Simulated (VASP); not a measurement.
# BaF2 (Fm-3m) in VASP: notebook

BaF2 is run at these levels: PBE; tasks: single point.

All numbers are computed with VASP 6.6.1; they aren't measurements. Logs are shortened: lines on timing, memory, paths and dates and some standing lists are left out, and cuts for length are marked.

**1. The cell of the first run**

Symmetry: Fm-3m, No. 225, cubic system. The conventional cell has a = 5.985 Å, b = 5.985 Å, c = 5.985 Å, α = 90.00°, β = 90.00°, γ = 90.00°. Ba (site symmetry m-3m) has 8 F at 2.59 Å within 3.4 Å. Within 3.4 Å of F (site symmetry -43m) lie 4 Ba at 2.59 Å and 6 F at 2.99 Å.

**2. Single point, PBE (volume scaled by 0.88)**

Contents of INCAR:

```
PREC = Accurate
ENCUT = 600
EDIFF = 1E-6
ISMEAR = 0
SIGMA = 0.02
LREAL = F
LASPH = T
NELM = 120
ALGO = Normal
ISIF = 2
LWAVE = F
LCHARG = F
GGA = PE
NBANDS = 19
GGA_COMPAT = F
```

Contents of KPOINTS:

```
Automatic mesh
0
Gamma
  6 6 6
```

Contents of POSCAR:

```
BaF2
1.0
    0.0000000000      2.9927217578      2.9927217578
    2.9927217578      0.0000000000      2.9927217578
    2.9927217578      2.9927217578      0.0000000000
Ba F
1 2
Direct
    0.0000000000      0.0000000000      0.0000000000
    0.2500000000      0.2500000000      0.2500000000
    0.7500000000      0.7500000000      0.7500000000
```

Potentials or basis: VASP PAW PBE potentials, release 64 (Ba_sv, F).

The run is started by

```
$ cat potpaw_PBE.64/Ba_sv/POTCAR potpaw_PBE.64/F/POTCAR > POTCAR
$ mpirun -np 1 vasp_std > vasp.out
```

OUTCAR:

```text
PREC = Accurate
   ENCUT = 600
   EDIFF = 1E-6
   ISMEAR = 0
   LREAL = F
   LASPH = T
   NELM = 120
   ISIF = 2
   GGA = PE

 ion  position               nearest neighbor table
   1  0.000  0.000  0.000-   3 2.59   3 2.59   3 2.59   2 2.59   3 2.59   2 2.59   2 2.59   2 2.59

   2  0.250  0.250  0.250-   1 2.59   1 2.59   1 2.59   1 2.59
   3  0.750  0.750  0.750-   1 2.59   1 2.59   1 2.59   1 2.59

  LATTYP: Found a face centered cubic cell.
 ALAT       =     5.9854435156

  Lattice vectors:

 A1 = (   0.0000000000,   2.9927217578,   2.9927217578)
 A2 = (   2.9927217578,   0.0000000000,   2.9927217578)
 A3 = (   2.9927217578,   2.9927217578,   0.0000000000)

Analysis of symmetry for initial positions (statically):
=====================================================================
 Subroutine PRICEL returns:
 Original cell was already a primitive cell.

 Routine SETGRP: Setting up the symmetry group for a
 face centered cubic supercell.

 Subroutine GETGRP returns: Found 48 space group operations
 (whereof 48 operations were pure point group operations)
 out of a pool of 48 trial point group operations.

The static configuration has the point symmetry O_h .

Analysis of symmetry for dynamics (positions and initial velocities):
=====================================================================
 Subroutine PRICEL returns:
 Original cell was already a primitive cell.

 Routine SETGRP: Setting up the symmetry group for a
 face centered cubic supercell.

 Subroutine GETGRP returns: Found 48 space group operations
 (whereof 48 operations were pure point group operations)
 out of a pool of 48 trial point group operations.

The dynamic configuration has the point symmetry O_h .

 Subroutine INISYM returns: Found 48 space group operations
 (whereof 48 operations are pure point group operations),
 and found     1 'primitive' translations

----------------------------------------------------------------------------------------

                                     Primitive cell

  volume of cell :      53.6079

  direct lattice vectors                    reciprocal lattice vectors
     0.000000000  2.992721758  2.992721758    -0.167071997  0.167071997  0.167071997
     2.992721758  0.000000000  2.992721758     0.167071997 -0.167071997  0.167071997
     2.992721758  2.992721758  0.000000000     0.167071997  0.167071997 -0.167071997

  length of vectors
     4.232347698  4.232347698  4.232347698     0.289377187  0.289377187  0.289377187

  position of ions in fractional coordinates (direct lattice)
     0.000000000  0.000000000  0.000000000
     0.250000000  0.250000000  0.250000000
     0.750000000  0.750000000  0.750000000

  ion indices of the primitive-cell ions
   primitive index   ion index
                 1           1
                 2           2
                 3           3

----------------------------------------------------------------------------------------

 KPOINTS: Automatic mesh

Automatic generation of k-mesh.
 Grid dimensions read from file:
 generate k-points for:    6    6    6

 Generating k-lattice:

  Cartesian coordinates                     Fractional coordinates (reciprocal lattice)
    -0.027845333  0.027845333  0.027845333     0.166666667  0.000000000  0.000000000
     0.027845333 -0.027845333  0.027845333     0.000000000  0.166666667  0.000000000
     0.027845333  0.027845333 -0.027845333     0.000000000  0.000000000  0.166666667

  Length of vectors
     0.048229531  0.048229531  0.048229531

  Shift w.r.t. Gamma in fractional coordinates (k-lattice)
     0.000000000  0.000000000  0.000000000

 Subroutine IBZKPT returns following result:
 ===========================================

 Found     16 irreducible k-points:

 Following reciprocal coordinates:
            Coordinates               Weight
  0.000000  0.000000  0.000000      1.000000
  0.166667  0.000000  0.000000      8.000000
  0.333333  0.000000  0.000000      8.000000
  0.500000  0.000000  0.000000      4.000000
  0.166667  0.166667  0.000000      6.000000
  0.333333  0.166667  0.000000     24.000000
[... 8 lines left out ...]
 -0.333333  0.333333  0.166667     24.000000
 -0.333333  0.500000  0.166667     12.000000
   k-points           NKPTS =     16   k-points in BZ     NKDIM =     16   number of bands    NBANDS=     19
   number of dos      NEDOS =    301   number of ions     NIONS =      3
   total plane-waves  NPLWV =  46656
   dimension x,y,z NGX =    36 NGY =   36 NGZ =   36
   dimension x,y,z NGXF=    72 NGYF=   72 NGZF=   72
   ions per type =               1   2
   NGX,Y,Z   is equivalent  to a cutoff of  14.14, 14.14, 14.14 a.u.
   NGXF,Y,Z  is equivalent  to a cutoff of  28.28, 28.28, 28.28 a.u.
 SYSTEM =  unknown system
   PREC   = accura    normal or accurate (medium, high low for compatibility)
   ISTART =      0    job   : 0-new  1-cont  2-samecut
   ICHARG =      2    charge: 1-file 2-atom 10-const
   ISPIN  =      1    spin polarized calculation?
   LNONCOLLINEAR =      F non collinear calculations
   LSORBIT =      F    spin-orbit coupling
   LASPH  =      T    aspherical Exc in radial PAW
   ENCUT  =  600.0 eV  44.10 Ry    6.64 a.u.   8.45  8.45  8.45*2*pi/ulx,y,z
   NELM   =    120;   NELMIN=  2; NELMDL= -5     # of ELM steps
   EDIFF  = 0.1E-05   stopping-criterion for ELM
   LREAL  =      F    real-space projection
   EDIFFG = 0.1E-04   stopping-criterion for IOM
   NSW    =      0    number of steps for IOM
   IBRION =     -1    ionic relax: 0-MD 1-quasi-New 2-CG
   NFREE  =      0    steps in history (QN), initial steepest desc. (CG)
   ISIF   =      2    stress and relaxation
   ISYM   =      2    0-nonsym 1-usesym 2-fastsym
   POTIM  = 0.5000    time-step for ionic-motion
   TEBEG  =    0.0;   TEEND  =   0.0 temperature during run
   PSTRESS=    0.0 pullay stress
   NELECT =      24.0000    total number of electrons
   NUPDOWN=      -1.0000    fix difference up-down
   EMIN   =  10.00;   EMAX   =-10.00  energy-range for DOS
   EFERMI =   0.00;   METHOD = LEGACY
   ISMEAR =     0;   SIGMA  =   0.02  broadening in eV -4-tet -1-fermi 0-gaus
   EFERMI_NEDOS =   21; number of points for ismear=-14 and -15
   IALGO  =     38    algorithm
   IMIX   =      4    mixing-type and parameters
     AMIX     =   0.40;   BMIX     =  1.00
     AMIX_MAG =   1.60;   BMIX_MAG =  1.00
  volume/ion in A,a.u.               =      17.87       120.59
  Fermi-wavevector in a.u.,A,eV,Ry     =   1.252378  2.366652 21.340081  1.568452
  Thomas-Fermi vector in A             =   2.386282
   LORBIT       =      0    0 simple, 1 ext, 2 COOP (PROOUT), +10 PAW based schemes
   GGA     = PE    functional components
   LHFCALC =     F    Hartree Fock is set to
   AEXX    =    0.0000 exact exchange contribution
   IVDW    =     0    specifies the selected vdW correction
   LEPSILON=     F    determine dielectric tensor
   LRPA    =     F    only Hartree local field effects (RPA)
 non-spin polarized calculation
 Gauss-broadening in eV      SIGMA  =   0.02
  energy-cutoff  :      600.00
  volume of cell :       53.61
 maximum number of plane-waves:      1820
 NGX is ok and might be reduce to    36
   NGX = 17   NGY = 17   NGZ = 17

 number of electron      23.9999999 magnetization

 Free energy of the ion-electron system (eV)
  ---------------------------------------------------
  ext. energy  EPLUGINS =         0.00000000
  ---------------------------------------------------
  free energy    TOTEN  =       -16.86853139 eV

  energy without entropy =      -16.86853139  energy(sigma->0) =      -16.86853139

 E-fermi :  -1.4634     XC(G=0):  -9.1966

 val. band max:       -1.6180486818   @ k =  -0.3333   0.1667   0.0000
 cond. band min:       5.6327307597   @ k =   0.0000   0.0000   0.0000
 fundamental gap:      7.2507794415
 Fermi energy:        -1.4633942106

 k-point     1 :       0.0000    0.0000    0.0000
  band No.  band energies     occupation
      1     -24.5220      2.00000
      2     -20.7216      2.00000
      3     -20.4615      2.00000
      4      -9.1412      2.00000
      5      -9.1412      2.00000
      6      -9.1412      2.00000
[... 11 lines left out ...]
     18      10.6563      0.00000
     19      14.5583      0.00000

 k-point     2 :       0.1667    0.0000    0.0000
  band No.  band energies     occupation
      1     -24.4336      2.00000
      2     -20.7589      2.00000
      3     -20.5732      2.00000
      4      -9.2131      2.00000
      5      -9.2059      2.00000
      6      -9.2059      2.00000
[... 11 lines left out ...]
     18      10.6712      0.00000
     19      13.5119      0.00000

 k-point     3 :       0.3333    0.0000    0.0000
  band No.  band energies     occupation
      1     -24.2373      2.00000
      2     -20.9210      2.00000
      3     -20.7293      2.00000
      4      -9.3274      2.00000
      5      -9.3274      2.00000
      6      -9.3257      2.00000
[... 11 lines left out ...]
     18      10.7369      0.00000
     19      12.7666      0.00000

 k-point     4 :       0.5000    0.0000    0.0000
  band No.  band energies     occupation
      1     -24.1264      2.00000
      2     -21.0557      2.00000
      3     -20.7666      2.00000
      4      -9.3847      2.00000
      5      -9.3847      2.00000
      6      -9.3698      2.00000
[... 231 lines left out ...]
     18      11.7354      0.00000
     19      13.8170      0.00000

 k-point    15 :      -0.3333    0.3333    0.1667
  band No.  band energies     occupation
      1     -24.0146      2.00000
      2     -21.0336      2.00000
      3     -20.9594      2.00000
      4      -9.6749      2.00000
      5      -9.3246      2.00000
      6      -9.3216      2.00000
[... 11 lines left out ...]
     18      12.6317      0.00000
     19      13.5850      0.00000

 k-point    16 :      -0.3333    0.5000    0.1667
  band No.  band energies     occupation
      1     -23.9746      2.00000
      2     -21.0920      2.00000
      3     -20.9587      2.00000
      4      -9.7582      2.00000
      5      -9.5201      2.00000
      6      -9.0847      2.00000
[... 11 lines left out ...]
     18      13.9427      0.00000
     19      14.3377      0.00000

------------------------ aborting loop because EDIFF is reached ----------------------------------------

  FORCE on cell =-STRESS in cart. coord.  units (eV):
  Direction    XX          YY          ZZ          XY          YZ          ZX
  --------------------------------------------------------------------------------------
  -------------------------------------------------------------------------------------
  Total        3.6984424      3.6984424      3.6984424     -0.0000000      0.0000000      0.0000000
  in kB      110.5351560    110.5351560    110.5351560     -0.0000000      0.0000000      0.0000000
  external PRESSURE =     110.5351560 kB  Pullay stress =       0.0000000 kB

 VOLUME and BASIS-vectors are now :
 -----------------------------------------------------------------------------
  energy-cutoff  :      600.00
  volume of cell :       53.61
      direct lattice vectors                 reciprocal lattice vectors
     0.000000000  2.992721758  2.992721758    -0.167071997  0.167071997  0.167071997
     2.992721758  0.000000000  2.992721758     0.167071997 -0.167071997  0.167071997
     2.992721758  2.992721758  0.000000000     0.167071997  0.167071997 -0.167071997

 POSITION                                       TOTAL-FORCE (eV/Angst)
 -----------------------------------------------------------------------------------
      0.00000      0.00000      0.00000        -0.000000     -0.000000     -0.000000
      1.49636      1.49636      1.49636        -0.000000     -0.000000      0.000000
      4.48908      4.48908      4.48908         0.000000      0.000000      0.000000
 -----------------------------------------------------------------------------------
    total drift:                                0.000000      0.000000      0.000000

  FREE ENERGIE OF THE ION-ELECTRON SYSTEM (eV)
  ---------------------------------------------------
  free  energy   TOTEN  =       -16.8685313870 eV

  energy  without entropy=      -16.8685313870  energy(sigma->0) =      -16.86853139
```

Wall time 12 s (1 thread of Intel Xeon 6975P-C (Granite Rapids), shared host); peak memory 0.2 GiB.

Results:

| Item | Value |
| --- | --- |
| Free energy | -16.8685 eV |
| Pressure | 11.1 GPa |
| Band gap on the k mesh | 7.25 eV, indirect (least direct gap 7.37 eV) |

Caveat: spin-orbit coupling is left out, which moves the levels of the heavy elements.

(Part 1 of 2 ends here.)
